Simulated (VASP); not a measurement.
Input of a VASP 6.6.1 run:

Contents of INCAR:

```
SYSTEM = WSe2
PREC = Accurate
ENCUT = 520
EDIFF = 1E-6
ISMEAR = 0
SIGMA = 0.05
LREAL = .False.
LASPH = .True.
NELM = 80
ALGO = Normal
ISIF = 2
LWAVE = .False.
LCHARG = .False.
GGA = PS
NBANDS = 49
```

Contents of KPOINTS:

```
regular mesh
0
Gamma
  12 12 1
  0 0 0
```

POSCAR

```
WSe2
1.0
    3.2709028599      0.0000000000      0.0000000000
   -1.6354514299      2.8326849700      0.0000000000
    0.0000000000      0.0000000000     29.1847504091
W Se
3 6
Direct
    0.6567609530      0.3135219059      0.0017048418
    0.3234276196      0.6468552393      0.7751689994
    0.3234276196      0.6468552393      0.2282406842
    0.3333333333      0.6666666667      0.0573689705
    0.6666666667      0.3333333333      0.8308403050
    0.6666666667      0.3333333333      0.2838341585
    0.3333333333      0.6666666667      0.9426310295
    0.6666666667      0.3333333333      0.7161658415
    0.6666666667      0.3333333333      0.1691596950
```

Potentials or basis: VASP PAW PBE potentials, release 64 (W_sv, Se).

Command:

```console
$ cat potpaw_PBE.64/W_sv/POTCAR potpaw_PBE.64/Se/POTCAR > POTCAR
$ mpirun -np 1 vasp_std > vasp.out
```

(1) Estimate the band gap on the k mesh.

(2) Predict the largest force.

Results:

(1) 1.19 eV (least direct gap 1.51 eV).

(2) 1.828 eV/Å.

Caveat: the cell differs from its parent crystal (all W atoms moved +0.075 Å, as atom 1 towards its neighbour atom 4 (Se) at 2.524 Å); there is no dipole correction, which matters where the two faces differ; the PAW data sets were made with another functional, which shifts forces and pressure a little; spin-orbit coupling is left out, which moves the levels of the heavy elements.

The PBEsol single point behind this (9 atoms in its input) needed 19 min on one MPI rank of Intel Xeon (Emerald Rapids). The host was shared with other jobs.
